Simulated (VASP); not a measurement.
Set up this calculation in VASP 6.6.1, as the native input.

```yaml
Task: single point
Functional: PBE
Potentials_or_basis: VASP PAW PBE potentials, release 64 (Pb_d, Se, Te)
Cutoff: 400 eV
k_mesh: 6 × 6 × 1
Occupations: gaussian, width 0.03 eV
Spin: no spin polarisation
Dipole_correction: no
Further_INCAR_settings: ALGO = Normal; EDIFF = 1e-06; NBANDS = 94
```

The structure of TePb2Se (an interface model) lies in POSCAR:

```
TePb2Se
1.0
    4.3966435179      0.0000000000      0.0000000000
    0.0000000000      4.3966435179      0.0000000000
    0.0000000000      0.0000000000     25.5220648931
Pb Se Te
8 4 4
Direct
    0.0000000000      0.0000000000      0.0011782282
    0.5000000000      0.5000000000      0.1223575620
    0.0000000000      1.0000000000      0.2430787527
    0.5000000000      0.5000000000      0.3642580866
    0.0000000000      1.0000000000      0.4846938861
    0.5000000000      0.5000000000      0.6227316107
    0.0000000000      1.0000000000      0.7427047041
    0.5000000000      0.5000000000      0.8807424287
    0.5000000000      0.5000000000      0.0012235311
    0.0000000000      1.0000000000      0.1220944191
    0.5000000000      0.5000000000      0.2433418956
    0.0000000000      1.0000000000      0.3642127836
    0.5000000000      0.5000000000      0.4926477185
    0.0000000000      1.0000000000      0.6149606805
    0.5000000000      0.5000000000      0.7504756343
    0.0000000000      1.0000000000      0.8727885962
```

The input as run:

INCAR

```
SYSTEM = TePb2Se
PREC = Accurate
ENCUT = 400
EDIFF = 1E-6
ISMEAR = 0
SIGMA = 0.03
LREAL = .False.
LASPH = .True.
NELM = 120
ALGO = Normal
ISIF = 2
LWAVE = .False.
LCHARG = .False.
GGA = PE
NBANDS = 94
GGA_COMPAT = .False.
```

KPOINTS

```
Automatic mesh
0
Gamma
  6 6 1
  0 0 0
```

Potentials or basis: VASP PAW PBE potentials, release 64 (Pb_d, Se, Te).

Launch:

```bash
$ cat potpaw_PBE.64/Pb_d/POTCAR potpaw_PBE.64/Se/POTCAR potpaw_PBE.64/Te/POTCAR > POTCAR
$ mpirun -np 1 vasp_std > vasp.out
```

Results of the run:

- Pressure: 3.0 GPa
- Band gap on the k mesh: 0.26 eV

Caveat: spin-orbit coupling is left out, which moves the levels of the heavy elements.

Wall time 11 min on 1 thread of Intel Xeon 8259CL, on a shared host, peak memory 0.52 GiB.
